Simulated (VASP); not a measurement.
TiC, 6 atoms in the cell. The cell holds a slab with vacuum, 6 atoms: a = 3.054 Å, b = 3.054 Å, c = 12.233 Å, α = 90.00°, β = 90.00°, γ = 60.00°. 

```yaml
Program: VASP 6.6.1
Task: single point
Functional: PBE
Potentials_or_basis: VASP PAW PBE potentials, release 64 (Ti_sv, C)
Cutoff: 520 eV
k_mesh: 6 × 6 × 1
Occupations: fermi-dirac, width 0.1 eV
Spin: no spin polarisation
Dipole_correction: yes
Further_INCAR_settings: ALGO = Normal; EDIFF = 1e-06; NBANDS = 33; NELMDL = -8
```

Potentials or basis: VASP PAW PBE potentials, release 64 (Ti_sv, C).

The run is started by

```bash
$ cat potpaw_PBE.64/Ti_sv/POTCAR potpaw_PBE.64/C/POTCAR > POTCAR
$ mpirun -np 1 vasp_std > vasp.out
```

Hardware: 1 thread of Intel Xeon 8481C (shared host).

Q: How long does it take, and how much memory?

A: Wall time 35 s on 1 thread of Intel Xeon 8481C, on a shared host, peak memory 0.22 GiB. Counts: scf iterations 26, k points 7.
